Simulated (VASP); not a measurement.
A run of VASP 6.6.1 is set up as follows.

INCAR

```
  PREC = Accurate
  ENCUT = 600
  EDIFF = 1E-6
  ISMEAR = 0
  SIGMA = 0.05
  LREAL = F
  LASPH = T
  NELM = 120
  ALGO = Normal
  ISIF = 2
  LWAVE = F
  LCHARG = F
  GGA = PS
  NBANDS = 11
  GGA_COMPAT = F
```

File KPOINTS:

```
regular mesh
0
Gamma
  8 8 8
```

Contents of POSCAR:

```
MgS
1.0
    0.0000000000      2.7057160000      2.3935180000
    2.7057160000      0.0000000000      2.3935180000
    2.7057160000      2.7057160000      0.0000000000
Mg S
1 1
Direct
    0.0000000000      0.0000000000      0.0000000000
    0.5000000000      0.5000000000      0.5000000000
```

Potentials or basis: VASP PAW PBE potentials, release 64 (Mg, S).

Launch:

```bash
$ cat potpaw_PBE.64/Mg/POTCAR potpaw_PBE.64/S/POTCAR > POTCAR
$ mpirun -np 1 vasp_std > vasp.out
```

(1) What does it give for the band gap on the k mesh?

(2) Estimate the pressure.

Answers

(1) 2.33 eV (least direct gap 3.44 eV).

(2) 1.9 GPa.

Caveat: the cell differs from its parent crystal (strain +0.040 along x and y, -0.080 along z); the stress differs along the axes, from -4 to 13 GPa; the PAW data sets were made with another functional, which shifts forces and pressure a little.

Run time: the PBEsol single point behind this (2 atoms in its input) took 19 s (wall time) on one MPI rank of Intel Xeon 8481C. The host was shared, so the time is rough.
